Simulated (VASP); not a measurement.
Write the native input for VASP 6.6.1 that does the following.

* Task: single point
* Functional: PBE
* Potentials or basis: VASP PAW PBE potentials, release 64 (Fe_sv, O)
* Cutoff: 700 eV
* k mesh: 11 × 11 × 11
* Occupations: fermi-dirac, width 0.05 eV
* Spin: no spin polarisation
* Dipole correction: no
* Further INCAR settings: ALGO = Normal; EDIFF = 1e-06; NBANDS = 18

The structure of FeO lies in POSCAR:

```
FeO
1.0
    1.5188209023      0.8768916568      2.5195772846
   -1.5188209023      0.8768916568      2.5195772846
    0.0000000000     -1.7537833136      2.5195772846
Fe O
1 1
Direct
    0.0000000000      0.0000000000      0.0000000000
    0.5000000000      0.5000000000      0.5000000000
```

One way to write it, as run:

INCAR

```
SYSTEM = FeO
ALGO = Normal ; EDIFF = 1E-6
ENCUT = 700 ; GGA = PE
GGA_COMPAT = .False. ; ISIF = 2
ISMEAR = -1 ; LASPH = .True.
LCHARG = .False. ; LREAL = .False.
LWAVE = .False. ; NBANDS = 18
NELM = 120 ; PREC = Accurate
SIGMA = 0.05
```

KPOINTS

```
k-points
0
Gamma
  11 11 11
  0 0 0
```

Potentials or basis: VASP PAW PBE potentials, release 64 (Fe_sv, O).

The run is started by

```bash
$ cat potpaw_PBE.64/Fe_sv/POTCAR potpaw_PBE.64/O/POTCAR > POTCAR
$ mpirun -np 1 vasp_std > vasp.out
```

Results of the run:

- Pressure: -27.0 GPa
- Band gap on the k mesh: zero (bands 11 and 12 overlap by 0.81 eV)

Caveat: the cell stands under tension; the run has no spin polarisation; semilocal functionals often make such compounds metallic where correlation or magnetic order opens a gap, which also shifts bond lengths.

Wall time 82 s on 1 thread of AMD EPYC 7R13 Processor (Zen 3) (shared host), peak memory 0.18 GiB.
